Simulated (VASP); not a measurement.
# Ir (P4/mmm) in VASP: further runs

Runs on Ir. Level: PBE. Tasks: electric field gradients.

Everything below comes from runs of VASP 6.6.1. Logs are shortened: lines on timing, memory, paths and dates and some standing lists are left out, and cuts for length are marked.

**1. The cell of the first run**

It takes space group P4/mmm (No. 123, tetragonal). The conventional cell has a = 2.520 Å, b = 2.520 Å, c = 2.673 Å, α = 90.00°, β = 90.00°, γ = 90.00°. Within 3.3 Å of Ir (site symmetry 4/mmm) lie 6 Ir at 2.52 to 2.67 Å.

**2. Electric field gradients, PBE (z stretched by +4 % at fixed volume)**

INCAR reads:

```
PREC = Accurate
ENCUT = 400
EDIFF = 1E-8
ISMEAR = -1
SIGMA = 0.05
LREAL = False
LASPH = True
NELM = 120
ALGO = Normal
ISIF = 2
LWAVE = False
LCHARG = False
GGA = PE
LEFG = True
NBANDS = 10
GGA_COMPAT = False
```

KPOINTS reads:

```
regular mesh
0
Gamma
  14 14 14
```

POSCAR reads:

```
Ir
1.0
    2.5202500762      0.0000000000      0.0000000000
    0.0000000000      2.5202500762      0.0000000000
    0.0000000000      0.0000000000      2.6729672981
Ir
1
Direct
    0.0000000000      0.0000000000      0.0000000000
```

Potentials or basis: VASP PAW PBE potentials, release 64 (Ir).

Launch:

```console
$ cat potpaw_PBE.64/Ir/POTCAR > POTCAR
$ mpirun -np 1 vasp_std > vasp.out
```

OUTCAR:

```text
PREC = Accurate
   ENCUT = 400
   EDIFF = 1E-8
   ISMEAR = -1
   LREAL = False
   LASPH = True
   NELM = 120
   ISIF = 2
   GGA = PE

 ion  position               nearest neighbor table
   1  0.000  0.000  0.000-

  LATTYP: Found a simple tetragonal cell.
 ALAT       =     2.5202500762
 C/A-ratio  =     1.0605960588

  Lattice vectors:

 A1 = (   2.5202500762,   0.0000000000,   0.0000000000)
 A2 = (   0.0000000000,   2.5202500762,   0.0000000000)
 A3 = (   0.0000000000,   0.0000000000,   2.6729672981)

Analysis of symmetry for initial positions (statically):
=====================================================================
 Subroutine PRICEL returns:
 Original cell was already a primitive cell.

 Routine SETGRP: Setting up the symmetry group for a
 simple tetragonal supercell.

 Subroutine GETGRP returns: Found 16 space group operations
 (whereof 16 operations were pure point group operations)
 out of a pool of 16 trial point group operations.

The static configuration has the point symmetry D_4h.

Analysis of symmetry for dynamics (positions and initial velocities):
=====================================================================
 Subroutine PRICEL returns:
 Original cell was already a primitive cell.

 Routine SETGRP: Setting up the symmetry group for a
 simple tetragonal supercell.

 Subroutine GETGRP returns: Found 16 space group operations
 (whereof 16 operations were pure point group operations)
 out of a pool of 16 trial point group operations.

The dynamic configuration has the point symmetry D_4h.

 Subroutine INISYM returns: Found 16 space group operations
 (whereof 16 operations are pure point group operations),
 and found     1 'primitive' translations

----------------------------------------------------------------------------------------

                                     Primitive cell

  volume of cell :      16.9778

  direct lattice vectors                    reciprocal lattice vectors
     2.520250076  0.000000000  0.000000000     0.396786021  0.000000000  0.000000000
     0.000000000  2.520250076  0.000000000     0.000000000  0.396786021  0.000000000
     0.000000000  0.000000000  2.672967298     0.000000000  0.000000000  0.374116062

  length of vectors
     2.520250076  2.520250076  2.672967298     0.396786021  0.396786021  0.374116062

  position of ions in fractional coordinates (direct lattice)
     0.000000000  0.000000000  0.000000000

  ion indices of the primitive-cell ions
   primitive index   ion index
                 1           1

----------------------------------------------------------------------------------------

 KPOINTS: regular mesh

Automatic generation of k-mesh.
 Grid dimensions read from file:
 generate k-points for:   14   14   14

 Generating k-lattice:

  Cartesian coordinates                     Fractional coordinates (reciprocal lattice)
     0.028341859  0.000000000  0.000000000     0.071428571  0.000000000  0.000000000
     0.000000000  0.028341859  0.000000000     0.000000000  0.071428571  0.000000000
     0.000000000  0.000000000  0.026722576     0.000000000  0.000000000  0.071428571

  Length of vectors
     0.028341859  0.028341859  0.026722576

  Shift w.r.t. Gamma in fractional coordinates (k-lattice)
     0.000000000  0.000000000  0.000000000

 Subroutine IBZKPT returns following result:
 ===========================================

 Found    288 irreducible k-points:

 Following reciprocal coordinates:
            Coordinates               Weight
  0.000000  0.000000  0.000000      1.000000
  0.071429  0.000000  0.000000      4.000000
  0.142857  0.000000  0.000000      4.000000
  0.214286  0.000000  0.000000      4.000000
  0.285714  0.000000  0.000000      4.000000
  0.357143  0.000000  0.000000      4.000000
[... 16 lines left out ...]
  0.285714  0.214286  0.000000      8.000000
  0.357143  0.214286  0.000000      8.000000
 [... further k-points ...]
   k-points           NKPTS =    288   k-points in BZ     NKDIM =    288   number of bands    NBANDS=     10
   number of dos      NEDOS =    301   number of ions     NIONS =      1
   total plane-waves  NPLWV =   4608
   dimension x,y,z NGX =    16 NGY =   16 NGZ =   18
   dimension x,y,z NGXF=    32 NGYF=   32 NGZF=   36
   ions per type =               1
   NGX,Y,Z   is equivalent  to a cutoff of  10.55, 10.55, 11.20 a.u.
   NGXF,Y,Z  is equivalent  to a cutoff of  21.11, 21.11, 22.39 a.u.
 SYSTEM =  unknown system
   PREC   = accura    normal or accurate (medium, high low for compatibility)
   ISTART =      0    job   : 0-new  1-cont  2-samecut
   ICHARG =      2    charge: 1-file 2-atom 10-const
   ISPIN  =      1    spin polarized calculation?
   LNONCOLLINEAR =      F non collinear calculations
   LSORBIT =      F    spin-orbit coupling
   LASPH  =      T    aspherical Exc in radial PAW
   ENCUT  =  400.0 eV  29.40 Ry    5.42 a.u.   4.11  4.11  4.36*2*pi/ulx,y,z
   NELM   =    120;   NELMIN=  2; NELMDL= -5     # of ELM steps
   EDIFF  = 0.1E-07   stopping-criterion for ELM
   LREAL  =      F    real-space projection
   EDIFFG = 0.1E-06   stopping-criterion for IOM
   NSW    =      0    number of steps for IOM
   IBRION =     -1    ionic relax: 0-MD 1-quasi-New 2-CG
   NFREE  =      0    steps in history (QN), initial steepest desc. (CG)
   ISIF   =      2    stress and relaxation
   ISYM   =      2    0-nonsym 1-usesym 2-fastsym
   POTIM  = 0.5000    time-step for ionic-motion
   TEBEG  =    0.0;   TEEND  =   0.0 temperature during run
   PSTRESS=    0.0 pullay stress
   NELECT =       9.0000    total number of electrons
   NUPDOWN=      -1.0000    fix difference up-down
   EMIN   =  10.00;   EMAX   =-10.00  energy-range for DOS
   EFERMI =   0.00;   METHOD = LEGACY
   ISMEAR =    -1;   SIGMA  =   0.05  broadening in eV -4-tet -1-fermi 0-gaus
   EFERMI_NEDOS =   21; number of points for ismear=-14 and -15
   IALGO  =     38    algorithm
   IMIX   =      4    mixing-type and parameters
     AMIX     =   0.40;   BMIX     =  1.00
     AMIX_MAG =   1.60;   BMIX_MAG =  1.00
  volume/ion in A,a.u.               =      16.98       114.57
  Fermi-wavevector in a.u.,A,eV,Ry     =   1.324937  2.503769 23.884471  1.755459
  Thomas-Fermi vector in A             =   2.454435
   LORBIT       =      0    0 simple, 1 ext, 2 COOP (PROOUT), +10 PAW based schemes
   GGA     = PE    functional components
   LHFCALC =     F    Hartree Fock is set to
   AEXX    =    0.0000 exact exchange contribution
   IVDW    =     0    specifies the selected vdW correction
   LEPSILON=     F    determine dielectric tensor
   LRPA    =     F    only Hartree local field effects (RPA)
 non-spin polarized calculation
  energy-cutoff  :      400.00
  volume of cell :       16.98
 maximum number of plane-waves:       332
   NGX =  9   NGY =  9   NGZ =  9

 number of electron       9.0000003 magnetization

 Free energy of the ion-electron system (eV)
  ---------------------------------------------------
  ext. energy  EPLUGINS =         0.00000000
  ---------------------------------------------------
  free energy    TOTEN  =        -7.83545558 eV

  energy without entropy =       -7.82401352  energy(sigma->0) =       -7.82973455

 E-fermi :   7.4702     XC(G=0): -12.7465

 val. band max:        7.4701644610   @ k =   0.2143   0.2143   0.0000
 cond. band min:       7.4759246837   @ k =   0.2143   0.0714   0.0000
 fundamental gap:      0.0057602227
 Fermi energy:         7.4702239661

 k-point     1 :       0.0000    0.0000    0.0000
  band No.  band energies     occupation
      1      -1.6688      2.00000
      2       1.2492      2.00000
      3       1.6780      2.00000
      4       8.5887      0.00000
      5       8.5887      0.00000
      6       9.0188      0.00000
      7      21.3866      0.00000
      8      23.8950      0.00000
      9      23.8950      0.00000
     10      28.7112      0.00000

 k-point     2 :       0.0714    0.0000    0.0000
  band No.  band energies     occupation
      1      -1.4971      2.00000
      2       1.3765      2.00000
      3       1.7553      2.00000
      4       8.3726      0.00000
      5       8.6046      0.00000
      6       8.8301      0.00000
      7      21.7174      0.00000
      8      22.7495      0.00000
      9      24.2052      0.00000
     10      29.0987      0.00000

 k-point     3 :       0.1429    0.0000    0.0000
  band No.  band energies     occupation
      1      -1.0301      2.00000
      2       1.6400      2.00000
      3       2.1145      2.00000
      4       7.8137      0.00207
      5       8.3343      0.00000
      6       8.6493      0.00000
      7      20.6184      0.00000
      8      22.6102      0.00000
      9      25.0541      0.00000
     10      28.5449      0.00000

 k-point     4 :       0.2143    0.0000    0.0000
  band No.  band energies     occupation
      1      -0.3922      2.00000
      2       1.8634      2.00000
      3       2.9346      2.00000
      4       7.0995      1.99880
      5       7.6873      0.02569
      6       8.7147      0.00000
      7      18.4716      0.00000
      8      23.8507      0.00000
      9      26.2566      0.00000
     10      26.9947      0.00000
[... 222 lines left out ...]
 k-point    22 :       0.2143    0.2143    0.0000
  band No.  band energies     occupation
      1       0.9161      2.00000
      2       2.8884      2.00000
      3       3.5706      2.00000
      4       6.3764      2.00000
      5       7.1247      1.99801
      6       7.4702      1.00060
      7      20.1346      0.00000
      8      20.4409      0.00000
      9      26.4168      0.00000
     10      27.1829      0.00000

 k-point    23 :       0.2857    0.2143    0.0000
  band No.  band energies     occupation
      1       1.5105      2.00000
      2       3.0915      2.00000
      3       4.2985      2.00000
      4       6.3056      2.00000
      5       6.5873      2.00000
      6       7.4426      1.26934
      7      18.1590      0.00000
      8      21.3625      0.00000
      9      26.6181      0.00000
     10      27.8522      0.00000

 k-point    24 :       0.3571    0.2143    0.0000
  band No.  band energies     occupation
      1       2.0276      2.00000
      2       3.1450      2.00000
      3       4.3609      2.00000
      4       6.0537      2.00000
      5       7.4487      1.21202
      6       7.5248      0.50235
      7      16.2963      0.00000
      8      22.4821      0.00000
      9      25.8795      0.00000
     10      29.2739      0.00000

 [... further k-points ...]

------------------------ aborting loop because EDIFF is reached ----------------------------------------

  FORCE on cell =-STRESS in cart. coord.  units (eV):
  Direction    XX          YY          ZZ          XY          YZ          ZX
  --------------------------------------------------------------------------------------
  -------------------------------------------------------------------------------------
  Total        0.8675511      0.8675511     -1.1267626      0.0000000      0.0000000      0.0000000
  in kB       81.8699860     81.8699860   -106.3315368      0.0000000      0.0000000      0.0000000
  external PRESSURE =      19.1361451 kB  Pullay stress =       0.0000000 kB

 VOLUME and BASIS-vectors are now :
 -----------------------------------------------------------------------------
  energy-cutoff  :      400.00
  volume of cell :       16.98
      direct lattice vectors                 reciprocal lattice vectors
     2.520250076  0.000000000  0.000000000     0.396786021  0.000000000  0.000000000
     0.000000000  2.520250076  0.000000000     0.000000000  0.396786021  0.000000000
     0.000000000  0.000000000  2.672967298     0.000000000  0.000000000  0.374116062

 POSITION                                       TOTAL-FORCE (eV/Angst)
 -----------------------------------------------------------------------------------
      0.00000      0.00000      0.00000         0.000000      0.000000      0.000000
 -----------------------------------------------------------------------------------
    total drift:                                0.000000     -0.000000      0.000000

  FREE ENERGIE OF THE ION-ELECTRON SYSTEM (eV)
  ---------------------------------------------------
  free  energy   TOTEN  =        -7.8354555803 eV

  energy  without entropy=       -7.8240135180  energy(sigma->0) =       -7.82973455

 Electric field gradients (V/A^2)
---------------------------------------------------------------------
 ion       V_xx      V_yy      V_zz      V_xy      V_xz      V_yz
---------------------------------------------------------------------
   1     -23.936   -23.936    47.872     0.000    -0.000     0.000
---------------------------------------------------------------------

 Electric field gradients after diagonalization (V/A^2)
 (convention: |V_zz| > |V_xx| > |V_yy|)
----------------------------------------------------------------------
 ion       V_xx      V_yy      V_zz     asymmetry (V_yy - V_xx)/ V_zz
----------------------------------------------------------------------
   1     -23.936   -23.936    47.872       0.000
----------------------------------------------------------------------

           NMR quadrupolar parameters

 Cq : quadrupolar parameter    Cq=e*Q*V_zz/h
 eta: asymmetry parameters     (V_yy - V_xx)/ V_zz
 Q  : nuclear electric quadrupole moment in mb (millibarn)
----------------------------------------------------------------------
 ion       Cq(MHz)       eta       Q (mb)
----------------------------------------------------------------------
   1       0.116       0.000       1.000
----------------------------------------------------------------------
```

Wall time 16 s (1 thread of Intel Xeon 8481C, shared host); peak memory 0.15 GiB.

What came out:

* Free energy: -7.8355 eV
* Pressure: 1.9 GPa
* Band gap on the k mesh: zero (an odd number of electrons rules out a gap without spin polarisation)
* Largest electric field gradient by atom: Ir +47.9 V/Å²

Electric field gradients, principal values (V/Å²):
```csv
atom,least,middle,greatest (by size)
1 Ir,-23.936,-23.936,47.872
```

Caveat: the stress differs along the axes, from -11 to 8 GPa; without QUAD_EFG the Cq values of the log hold for a quadrupole moment of 1 mb, not for the nuclei; spin-orbit coupling is left out, which moves the levels of the heavy elements.

(Continued in part 2 of 2.)

The gap in the log of VASP goes by the Fermi energy; the results here count the filled bands.